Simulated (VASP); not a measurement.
# Zn (Fm-3m) in VASP: further runs

Runs on Zn. Level: PBEsol. Tasks: single point, relaxation of cell and atoms.

All numbers are computed with VASP 6.6.1; they aren't measurements. Logs are shortened: lines on timing, memory, paths and dates and some standing lists are left out, and cuts for length are marked.

## 1. The cell of the first run

Symmetry: Fm-3m, No. 225, cubic system. The conventional cell has a = 3.205 Å, b = 3.205 Å, c = 3.205 Å, α = 90.00°, β = 90.00°, γ = 90.00°. Within 3.0 Å of Zn (site symmetry m-3m) lie 12 Zn at 2.27 Å.

This isn't the form of Zn at room conditions, which is hcp.

## 2. Single point, PBEsol (8.23 Å³/atom)

INCAR

```
SYSTEM = Zn
PREC = Accurate
ENCUT = 500
EDIFF = 1E-6
ISMEAR = -1
SIGMA = 0.08
LREAL = .False.
LASPH = .True.
NELM = 120
ALGO = Normal
ISIF = 2
LWAVE = .False.
LCHARG = .False.
GGA = PS
NBANDS = 12
GGA_COMPAT = .False.
```

KPOINTS

```
Automatic mesh
0
Gamma
  20 20 20
  0 0 0
```

POSCAR

```
Zn
1.0
    0.0000000000      1.6024692671      1.6024692671
    1.6024692671      0.0000000000      1.6024692671
    1.6024692671      1.6024692671      0.0000000000
Zn
1
Direct
    0.0000000000      0.0000000000      0.0000000000
```

Potentials or basis: VASP PAW PBE potentials, release 64 (Zn).

Launch:

```sh
cat potpaw_PBE.64/Zn/POTCAR > POTCAR
mpirun -np 1 vasp_std > vasp.out
```

OUTCAR:

```text
SYSTEM = Zn
   PREC = Accurate
   ENCUT = 500
   EDIFF = 1E-6
   ISMEAR = -1
   LREAL = .False.
   LASPH = .True.
   NELM = 120
   ISIF = 2
   GGA = PS

 ion  position               nearest neighbor table
   1  0.000  0.000  0.000-

  LATTYP: Found a face centered cubic cell.
 ALAT       =     3.2049385342

  Lattice vectors:

 A1 = (   0.0000000000,   1.6024692671,   1.6024692671)
 A2 = (   1.6024692671,   0.0000000000,   1.6024692671)
 A3 = (   1.6024692671,   1.6024692671,   0.0000000000)

Analysis of symmetry for initial positions (statically):
=====================================================================
 Subroutine PRICEL returns:
 Original cell was already a primitive cell.

 Routine SETGRP: Setting up the symmetry group for a
 face centered cubic supercell.

 Subroutine GETGRP returns: Found 48 space group operations
 (whereof 48 operations were pure point group operations)
 out of a pool of 48 trial point group operations.

The static configuration has the point symmetry O_h .

Analysis of symmetry for dynamics (positions and initial velocities):
=====================================================================
 Subroutine PRICEL returns:
 Original cell was already a primitive cell.

 Routine SETGRP: Setting up the symmetry group for a
 face centered cubic supercell.

 Subroutine GETGRP returns: Found 48 space group operations
 (whereof 48 operations were pure point group operations)
 out of a pool of 48 trial point group operations.

The dynamic configuration has the point symmetry O_h .

 Subroutine INISYM returns: Found 48 space group operations
 (whereof 48 operations are pure point group operations),
 and found     1 'primitive' translations

----------------------------------------------------------------------------------------

                                     Primitive cell

  volume of cell :       8.2300

  direct lattice vectors                    reciprocal lattice vectors
     0.000000000  1.602469267  1.602469267    -0.312018464  0.312018464  0.312018464
     1.602469267  0.000000000  1.602469267     0.312018464 -0.312018464  0.312018464
     1.602469267  1.602469267  0.000000000     0.312018464  0.312018464 -0.312018464

  length of vectors
     2.266233771  2.266233771  2.266233771     0.540431833  0.540431833  0.540431833

  position of ions in fractional coordinates (direct lattice)
     0.000000000  0.000000000  0.000000000

  ion indices of the primitive-cell ions
   primitive index   ion index
                 1           1

----------------------------------------------------------------------------------------

 KPOINTS: Automatic mesh

Automatic generation of k-mesh.
 Grid dimensions read from file:
 generate k-points for:   20   20   20

 Generating k-lattice:

  Cartesian coordinates                     Fractional coordinates (reciprocal lattice)
    -0.015600923  0.015600923  0.015600923     0.050000000  0.000000000  0.000000000
     0.015600923 -0.015600923  0.015600923     0.000000000  0.050000000  0.000000000
     0.015600923  0.015600923 -0.015600923     0.000000000  0.000000000  0.050000000

  Length of vectors
     0.027021592  0.027021592  0.027021592

  Shift w.r.t. Gamma in fractional coordinates (k-lattice)
     0.000000000  0.000000000  0.000000000

 Subroutine IBZKPT returns following result:
 ===========================================

 Found    256 irreducible k-points:

 Following reciprocal coordinates:
            Coordinates               Weight
  0.000000  0.000000  0.000000      1.000000
  0.050000  0.000000  0.000000      8.000000
  0.100000  0.000000  0.000000      8.000000
  0.150000  0.000000  0.000000      8.000000
  0.200000  0.000000  0.000000      8.000000
  0.250000  0.000000  0.000000      8.000000
[... 16 lines left out ...]
 -0.400000  0.050000  0.000000     24.000000
 -0.350000  0.050000  0.000000     24.000000
 [... further k-points ...]
   k-points           NKPTS =    256   k-points in BZ     NKDIM =    256   number of bands    NBANDS=     12
   number of dos      NEDOS =    301   number of ions     NIONS =      1
   total plane-waves  NPLWV =   5832
   dimension x,y,z NGX =    18 NGY =   18 NGZ =   18
   dimension x,y,z NGXF=    36 NGYF=   36 NGZF=   36
   ions per type =               1
   NGX,Y,Z   is equivalent  to a cutoff of  13.20, 13.20, 13.20 a.u.
   NGXF,Y,Z  is equivalent  to a cutoff of  26.41, 26.41, 26.41 a.u.
 SYSTEM =  Zn
   PREC   = accura    normal or accurate (medium, high low for compatibility)
   ISTART =      0    job   : 0-new  1-cont  2-samecut
   ICHARG =      2    charge: 1-file 2-atom 10-const
   ISPIN  =      1    spin polarized calculation?
   LNONCOLLINEAR =      F non collinear calculations
   LSORBIT =      F    spin-orbit coupling
   LASPH  =      T    aspherical Exc in radial PAW
   ENCUT  =  500.0 eV  36.75 Ry    6.06 a.u.   4.13  4.13  4.13*2*pi/ulx,y,z
   NELM   =    120;   NELMIN=  2; NELMDL= -5     # of ELM steps
   EDIFF  = 0.1E-05   stopping-criterion for ELM
   LREAL  =      F    real-space projection
   EDIFFG = 0.1E-04   stopping-criterion for IOM
   NSW    =      0    number of steps for IOM
   IBRION =     -1    ionic relax: 0-MD 1-quasi-New 2-CG
   NFREE  =      0    steps in history (QN), initial steepest desc. (CG)
   ISIF   =      2    stress and relaxation
   ISYM   =      2    0-nonsym 1-usesym 2-fastsym
   POTIM  = 0.5000    time-step for ionic-motion
   TEBEG  =    0.0;   TEEND  =   0.0 temperature during run
   PSTRESS=    0.0 pullay stress
   NELECT =      12.0000    total number of electrons
   NUPDOWN=      -1.0000    fix difference up-down
   EMIN   =  10.00;   EMAX   =-10.00  energy-range for DOS
   EFERMI =   0.00;   METHOD = LEGACY
   ISMEAR =    -1;   SIGMA  =   0.08  broadening in eV -4-tet -1-fermi 0-gaus
   EFERMI_NEDOS =   21; number of points for ismear=-14 and -15
   IALGO  =     38    algorithm
   IMIX   =      4    mixing-type and parameters
     AMIX     =   0.40;   BMIX     =  1.00
     AMIX_MAG =   1.60;   BMIX_MAG =  1.00
  volume/ion in A,a.u.               =       8.23        55.54
  Fermi-wavevector in a.u.,A,eV,Ry     =   1.856389  3.508066 46.888102  3.446178
  Thomas-Fermi vector in A             =   2.905282
   LORBIT       =      0    0 simple, 1 ext, 2 COOP (PROOUT), +10 PAW based schemes
   GGA     = PS    functional components
   LHFCALC =     F    Hartree Fock is set to
   AEXX    =    0.0000 exact exchange contribution
   IVDW    =     0    specifies the selected vdW correction
   LEPSILON=     F    determine dielectric tensor
   LRPA    =     F    only Hartree local field effects (RPA)
 non-spin polarized calculation
  energy-cutoff  :      500.00
  volume of cell :        8.23
 maximum number of plane-waves:       222
 NGX is ok and might be reduce to    18

 number of electron      12.0000003 magnetization

 Free energy of the ion-electron system (eV)
  ---------------------------------------------------
  ext. energy  EPLUGINS =         0.00000000
  ---------------------------------------------------
  free energy    TOTEN  =         0.49644603 eV

  energy without entropy =        0.50040246  energy(sigma->0) =        0.49842425

 E-fermi :   9.7059     XC(G=0): -15.3880

 val. band max:        9.6420176770   @ k =  -0.4500   0.0500   0.0000
 cond. band min:       9.7132055045   @ k =  -0.3000   0.4000   0.1000
 fundamental gap:      0.0711878275
 Fermi energy:         9.7058666260

 k-point     1 :       0.0000    0.0000    0.0000
  band No.  band energies     occupation
      1      -7.7195      2.00000
      2      -1.3645      2.00000
      3      -1.3645      2.00000
      4      -1.3645      2.00000
      5      -0.2173      2.00000
      6      -0.2173      2.00000
      7      32.6681      0.00000
      8      36.8447      0.00000
      9      36.8447      0.00000
     10      36.8447      0.00000
     11      39.7949      0.00000
     12      39.7949      0.00000

 k-point     2 :       0.0500    0.0000    0.0000
  band No.  band energies     occupation
      1      -7.6024      2.00000
      2      -1.3895      2.00000
      3      -1.3397      2.00000
      4      -1.3397      2.00000
      5      -0.2269      2.00000
      6      -0.2269      2.00000
      7      32.1075      0.00000
      8      35.0937      0.00000
      9      36.4124      0.00000
     10      36.4124      0.00000
     11      40.3891      0.00000
     12      40.3891      0.00000

 k-point     3 :       0.1000    0.0000    0.0000
  band No.  band energies     occupation
      1      -7.2561      2.00000
      2      -1.4572      2.00000
      3      -1.2735      2.00000
      4      -1.2735      2.00000
      5      -0.2481      2.00000
      6      -0.2481      2.00000
      7      29.7666      0.00000
      8      33.9374      0.00000
      9      35.6108      0.00000
     10      35.6108      0.00000
     11      41.6190      0.00000
     12      41.6191      0.00000

 k-point     4 :       0.1500    0.0000    0.0000
  band No.  band energies     occupation
      1      -6.6976      2.00000
      2      -1.5436      2.00000
      3      -1.1919      2.00000
      4      -1.1919      2.00000
      5      -0.2569      2.00000
      6      -0.2569      2.00000
      7      26.5670      0.00000
      8      33.5002      0.00000
      9      34.8355      0.00000
     10      34.8355      0.00000
     11      41.8188      0.00000
     12      42.7063      0.00000

 k-point     5 :       0.2000    0.0000    0.0000
  band No.  band energies     occupation
      1      -5.9657      2.00000
      2      -1.6014      2.00000
      3      -1.1378      2.00000
      4      -1.1378      2.00000
      5      -0.2145      2.00000
      6      -0.2145      2.00000
      7      23.3141      0.00000
      8      33.0650      0.00000
      9      34.1849      0.00000
     10      34.1849      0.00000
     11      41.9549      0.00000
     12      42.3237      0.00000
[... 228 lines left out ...]
      1      -3.6560      2.00000
      2      -1.4445      2.00000
      3      -1.3625      2.00000
      4       0.2993      2.00000
      5       0.5876      2.00000
      6       2.9634      2.00000
      7       9.3504      1.97675
      8      29.8178      0.00000
      9      31.9144      0.00000
     10      32.2035      0.00000
     11      37.3702      0.00000
     12      37.5327      0.00000

 k-point    22 :      -0.4500    0.0500    0.0000
  band No.  band energies     occupation
      1      -3.6581      2.00000
      2      -1.4335      2.00000
      3      -1.3622      2.00000
      4       0.3073      2.00000
      5       0.5362      2.00000
      6       2.7633      2.00000
      7       9.6420      1.37914
      8      29.6034      0.00000
      9      32.0138      0.00000
     10      32.6168      0.00000
     11      36.8173      0.00000
     12      37.9244      0.00000

 k-point    23 :      -0.4000    0.0500    0.0000
  band No.  band energies     occupation
      1      -3.6874      2.00000
      2      -1.3892      2.00000
      3      -1.3291      2.00000
      4       0.1304      2.00000
      5       0.4122      2.00000
      6       1.7470      2.00000
      7      11.3151      0.00000
      8      29.4747      0.00000
      9      32.1399      0.00000
     10      33.5191      0.00000
     11      36.5190      0.00000
     12      38.4883      0.00000

 k-point    24 :      -0.3500    0.0500    0.0000
  band No.  band energies     occupation
      1      -3.8057      2.00000
      2      -1.3204      2.00000
      3      -1.2682      2.00000
      4      -0.3894      2.00000
      5       0.2320      2.00000
      6       0.8634      2.00000
      7      13.6477      0.00000
      8      29.4669      0.00000
      9      32.5306      0.00000
     10      34.5067      0.00000
     11      36.5767      0.00000
     12      39.1553      0.00000

 [... further k-points ...]

------------------------ aborting loop because EDIFF is reached ----------------------------------------

  FORCE on cell =-STRESS in cart. coord.  units (eV):
  Direction    XX          YY          ZZ          XY          YZ          ZX
  --------------------------------------------------------------------------------------
  -------------------------------------------------------------------------------------
  Total        9.7442691      9.7442691      9.7442691     -0.0000000     -0.0000000      0.0000000
  in kB     1896.9711676   1896.9711676   1896.9711676     -0.0000000     -0.0000000      0.0000000
  external PRESSURE =    1896.9711676 kB  Pullay stress =       0.0000000 kB

 VOLUME and BASIS-vectors are now :
 -----------------------------------------------------------------------------
  energy-cutoff  :      500.00
  volume of cell :        8.23
      direct lattice vectors                 reciprocal lattice vectors
     0.000000000  1.602469267  1.602469267    -0.312018464  0.312018464  0.312018464
     1.602469267  0.000000000  1.602469267     0.312018464 -0.312018464  0.312018464
     1.602469267  1.602469267  0.000000000     0.312018464  0.312018464 -0.312018464

 POSITION                                       TOTAL-FORCE (eV/Angst)
 -----------------------------------------------------------------------------------
      0.00000      0.00000      0.00000        -0.000000     -0.000000     -0.000000
 -----------------------------------------------------------------------------------
    total drift:                               -0.000000      0.000000      0.000000

  FREE ENERGIE OF THE ION-ELECTRON SYSTEM (eV)
  ---------------------------------------------------
  free  energy   TOTEN  =         0.4964460340 eV

  energy  without entropy=        0.5004024600  energy(sigma->0) =        0.49842425
```

Run time: 50 s. Hardware: 1 thread of Intel Xeon (Emerald Rapids), shared host; peak memory 0.14 GiB.

Results:

```
Free energy            : 0.4964 eV
Pressure               : 189.7 GPa
Band gap on the k mesh : zero (bands 6 and 7 overlap by 2.72 eV)
```

Caveat: the cell stands under pressure; the PAW data sets were made with another functional, which shifts forces and pressure a little.

[end of part 1 of 2]

The gap in the log of VASP goes by the Fermi energy; the results here count the filled bands.